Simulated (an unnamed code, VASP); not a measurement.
## CdF2: VASP beside the unnamed code

Contents of POSCAR:

```
CdF2
1.0
    0.0000000000      2.6825809941      2.6825809941
    2.6825809941      0.0000000000      2.6825809941
    2.6825809941      2.6825809941      0.0000000000
Cd F
1 2
Direct
    0.0000000000      0.0000000000      0.0000000000
    0.2500000000      0.2500000000      0.2500000000
    0.7500000000      0.7500000000      0.7500000000
```

INCAR.step1

```
  PREC = Accurate
  ENCUT = 520
  EDIFF = 1E-5
  ISMEAR = 0
  SIGMA = 0.01
  LREAL = F
  LASPH = T
  NELM = 120
  ALGO = Normal
  ISIF = 2
  LWAVE = T
  LCHARG = F
  GGA = PE
  NBANDS = 24
  GGA_COMPAT = F
```

INCAR.step2

```
  PREC = Accurate
  ENCUT = 520
  EDIFF = 1E-6
  ISMEAR = 0
  SIGMA = 0.01
  LREAL = F
  LASPH = T
  NELM = 120
  ALGO = Normal
  ISIF = 2
  LWAVE = F
  LCHARG = F
  GGA = PE
  LHFCALC = T
  AEXX = 0.75
  PRECFOCK = Normal
  ISTART = 1
  NBANDS = 24
  GGA_COMPAT = F
```

Contents of KPOINTS:

```
Automatic mesh
0
Gamma
  4 4 4
```

Input for the unnamed code:

```yaml
crystal:
  lattice:
    - [0.0, 2.6825809941, 2.6825809941]
    - [2.6825809941, 0.0, 2.6825809941]
    - [2.6825809941, 2.6825809941, 0.0]
  atoms:
    - { symbol: Cd, position: [0.0, 0.0, 0.0] }
    - { symbol: F, position: [0.25, 0.25, 0.25] }
    - { symbol: F, position: [0.75, 0.75, 0.75] }
kpoints:
  mp_grid: { grid: [4, 4, 4] }
hamiltonian:
  xc: { exchange: pbe, correlation: pbe, exx: { coeff: 0.75 } }
scf:
  occupations: { method: fixed }
  n_extra_bands: 4
output:
  forces: true
  stress: true
  eigenvalues: true
```

Alike in both runs: task single point; functional PBE-based global hybrid with a share of 0.75 of exact exchange; k mesh 4 × 4 × 4; no spin polarisation.

|  | VASP | unnamed code |
| --- | --- | --- |
| version | VASP 6.6.1 | unnamed code |
| potentials or method | VASP PAW PBE potentials, release 64 (Cd_sv_GW, F) | plane waves |
| plane-wave cutoff (eV) | 520 | 420 |
| occupations | gaussian, width 0.01 eV | fixed |
| valence electrons in the cell | 34 | 34 |

```tsv
	VASP	unnamed code	unnamed code less VASP
gap on the k mesh at the Fermi level (eV)	12.20	12.20	+0.004
```

VASP's potentials were made for PBE, not for PBE-based global hybrid. The unnamed code's warnings: stress exchange threshold loose, stress scf threshold loose.

The k mesh is coarse, so the values compare programs but aren't converged.

Run times:

|  | VASP | unnamed code |
| --- | --- | --- |
| wall time | not given | 45 s |
| run on | 1 core | 4 threads |
| processor | Intel Xeon 6975P-C (Granite Rapids) | not recorded |
| launch command | `mpirun -np 1 vasp_std > vasp.out` | `dft run input.yaml --threads 4 --pin off --max-ram 3686MiB --backend cpu --events-out ev --progress --plain --runs-dir out` |

Each run was timed once on a shared host, so it is rough. A time includes anything else that the run computed. The unnamed code was a development build. These times show the scale of the cost.
